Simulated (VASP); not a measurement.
Write the native input for VASP 6.6.1 that does the following.

```
Task                   : single point
Functional             : PBE
Potentials or basis    : VASP PAW PBE potentials, release 64 (Zn)
Cutoff                 : 400 eV
k mesh                 : 15 × 15 × 1
Occupations            : fermi-dirac, width 0.03 eV
Spin                   : no spin polarisation
Dipole correction      : yes
Further INCAR settings : ALGO = Normal; EDIFF = 1e-06; NBANDS = 12; NELMDL = -8
```

The structure of Zn lies in POSCAR:

```
Zn
1.0
    2.5548326712      0.0000000000      0.0000000000
   -1.2774163356      2.2125499957      0.0000000000
    0.0000000000      0.0000000000     16.0000000000
Zn
1
Direct
    0.0000000000      0.0000000000      0.5000000000
```

One way to write it, as run:

INCAR

```
  PREC = Accurate
  ENCUT = 400
  EDIFF = 1E-6
  ISMEAR = -1
  SIGMA = 0.03
  LREAL = False
  LASPH = True
  NELM = 120
  ALGO = Normal
  ISIF = 2
  LWAVE = False
  LCHARG = False
  LDIPOL = True
  IDIPOL = 3
  DIPOL = 0.5 0.5 0.500
  GGA = PE
  NBANDS = 12
  GGA_COMPAT = False
  NELMDL = -8
```

KPOINTS

```
Automatic mesh
0
Gamma
  15 15 1
```

Potentials or basis: VASP PAW PBE potentials, release 64 (Zn).

Run with:

```console
$ cat potpaw_PBE.64/Zn/POTCAR > POTCAR
$ mpirun -np 1 vasp_std > vasp.out
```

Results of the run:

```yaml
Band_gap_on_the_k_mesh: zero (band 6 reaches 0.13 eV, above the bottom of band 7 at -3.86 eV)
```

Wall time 18 s on 1 thread of Intel(R) Xeon(R) 6975P-C (Granite Rapids) (shared host), peak memory 0.17 GiB.
